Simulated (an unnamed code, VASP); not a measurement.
## Sr: VASP beside the unnamed code

```xyz
2
Lattice="4.0477 0.0000 0.0000 -2.0239 3.6326 0.0000 0.0000 0.0000 6.8785" Properties=species:S:1:pos:R:3 pbc="T T T"
Sr    0.0000    2.4217    1.7196
Sr    2.0239    1.2109    5.1589
```

Change from the starting cell: mode 4 frozen in at +0.000 Å, normal strain along x -0.0350.

Alike in both runs: task single point; functional PBEsol; k mesh 12 × 12 × 8; occupations gaussian, width 0.15 eV; no spin polarisation.

|  | VASP | unnamed code |
| --- | --- | --- |
| version | VASP 6.6.1 | unnamed code |
| potentials or method | VASP PAW PBE potentials, release 64 (Sr_sv) | scalar-relativistic, plane waves, PAW |
| plane-wave cutoff (eV) | 520 | 420 |
| valence electrons in the cell | 20 | 20 |

|  | VASP | unnamed code | unnamed code less VASP |
| --- | --- | --- | --- |
| gap on the k mesh at the Fermi level (eV) | none | none | - |
| pressure (GPa) | 0.4 | 0.4 | -0.01 |
| traceless stress, the component that is largest in VASP (GPa) | 0.53 | 0.53 | -0.001 |
| rms of the force components (eV/Å) | 0.019 | 0.019 | -0.0001 |

VASP's potentials were made for PBE, not for PBEsol. Atom by atom the forces differ by 0.000 eV/Å (rms over components). A gap of «none» marks a metal or a gap that the smearing closes.

Time and hardware:

- unnamed code: 12 s of wall time on 1 thread of an Arm Neoverse V2, started by `dft run input.yaml --threads 1 --pin off --max-ram 2048MiB --backend cpu --events-out ev --progress --plain --runs-dir out`.

Each run was timed once on a shared host, so it is rough. A time includes anything else that the run computed. The unnamed code was a development build.
